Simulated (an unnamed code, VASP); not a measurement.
Two plane-wave programs on Hf3N2

```
CELL_PARAMETERS angstrom
1.58430 0.91470 7.64276
-1.58430 0.91470 7.64276
0.00000 -1.82940 7.64276
ATOMIC_POSITIONS crystal
Hf 0.77891 0.77891 0.77891
Hf 0.22109 0.22109 0.22109
Hf 0.00000 0.00000 0.00000
N 0.61094 0.61094 0.61094
N 0.38906 0.38906 0.38906
```

Alike in both runs: functional LDA; k mesh 12 × 12 × 12; occupations gaussian, width 0.1 eV; no spin polarisation.

The unnamed code relaxed the structure, and its values are those at the end. VASP's run is a single point on that final structure, the one shown.

|  | VASP | unnamed code |
| --- | --- | --- |
| version | VASP 6.6.1 | unnamed code |
| potentials or method | VASP PAW LDA potentials, release 64 (Hf_pv, N) | scalar-relativistic, plane waves, PAW |
| plane-wave cutoff (eV) | 520 | 420 |
| valence electrons in the cell | 40 | 88 |

```tsv
	VASP	unnamed code	unnamed code less VASP
gap on the k mesh at the Fermi level (eV)	none	none	-
pressure (GPa)	-0.5	0.0	+0.54
rms of the force components (eV/Å)	0.031	0.000	-0.0310
```

LDA's correlation is that of Perdew and Zunger in VASP and of Perdew and Wang (1992) in the unnamed code. A gap of «none» marks a metal or a gap that the smearing closes. VASP's potentials hold 40 valence electrons a cell and the unnamed code's 88, so a difference there can come from the potentials and not from the codes.

Neither program's run includes spin-orbit coupling.

Run times:

|  | unnamed code | VASP |
| --- | --- | --- |
| wall time | 113 s | not given |
| run on | 2 threads | 1 core |
| processor | Intel Xeon 6975P-C (Granite Rapids) | AMD EPYC 9R45 (Zen 5) |
| launch command | `dft run input.yaml --threads 2 --pin off --max-ram 6144MiB --backend cpu --events-out ev --progress --plain --runs-dir out` | `mpirun -np 1 vasp_std > vasp.out` |

Each run was timed once on a host shared with other jobs, which can slow it. The unnamed code's time covers its whole relaxation, of 9 steps. The unnamed code was a development build.
